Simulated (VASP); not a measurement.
Wanted: the native input for a VASP 6.6.1 run.

```yaml
Task: single point
Functional: r2SCAN
Potentials_or_basis: VASP PAW PBE potentials, release 64 (Cd, Se)
Cutoff: 520 eV
k_mesh: 9 × 9 × 6
Occupations: gaussian, width 0.01 eV
Spin: no spin polarisation
Dipole_correction: no
Further_INCAR_settings: ALGO = Normal; EDIFF = 1e-06; NBANDS = 26
```

Crystal: CdSe.

```
Cd Se
1.0
     4.30214    0.00000    0.00000
    -2.15107    3.72576    0.00000
     0.00000    0.00000    7.02146
Cd Se
2 2
Direct
  0.33333 0.66667 0.99081
  0.66667 0.33333 0.49081
  0.33333 0.66667 0.38519
  0.66667 0.33333 0.88519
```

This cell differs from its parent crystal: atoms moved along the polar distortion.

One way to write it, as run:

POSCAR

```
CdSe
1.0
    4.3021423044      0.0000000000      0.0000000000
   -2.1510711522      3.7257645263      0.0000000000
    0.0000000000      0.0000000000      7.0214577968
Cd Se
2 2
Direct
    0.3333333333      0.6666666667     -0.0091853384
    0.6666666667      0.3333333333      0.4908146616
    0.3333333333      0.6666666667      0.3851853384
    0.6666666667      0.3333333333      0.8851853384
```

INCAR.step1

```
SYSTEM = CdSe
ALGO = Normal
EDIFF = 1E-4
ENCUT = 520
GGA = PE
ISMEAR = 0
LASPH = .TRUE.
LCHARG = .FALSE.
LREAL = .FALSE.
LWAVE = .TRUE.
NBANDS = 26
NELM = 100
PREC = Accurate
SIGMA = 0.01
```

INCAR.step2

```
SYSTEM = CdSe
ALGO = Normal
EDIFF = 1E-6
ENCUT = 520
ISIF = 2
ISMEAR = 0
ISTART = 1
LASPH = .TRUE.
LCHARG = .FALSE.
LMIXTAU = .TRUE.
LREAL = .FALSE.
LWAVE = .FALSE.
METAGGA = R2SCAN
NBANDS = 26
NELM = 100
PREC = Accurate
SIGMA = 0.01
```

KPOINTS

```
k-points
0
G
  9 9 6
  0 0 0
```

Potentials or basis: VASP PAW PBE potentials, release 64 (Cd, Se).

The run is started by

```console
$ cat potpaw_PBE.64/Cd/POTCAR potpaw_PBE.64/Se/POTCAR > POTCAR
$ cp INCAR.step1 INCAR
$ mpirun -np 1 vasp_std > vasp.out
$ cp INCAR.step2 INCAR
$ mpirun -np 1 vasp_std > vasp.out
```

Results of the run:

* Pressure: 2.0 GPa
* Largest force: 0.489 eV/Å
* Band gap on the k mesh: 1.21 eV

Caveat: the cell differs from its parent crystal (atoms moved along the polar distortion); the PAW data sets were made with another functional, which shifts forces and pressure a little.

Run time: 6.7 min on 1 thread of Intel(R) Xeon(R) 6975P-C (Granite Rapids), with other jobs on the host, peak memory 0.32 GiB.
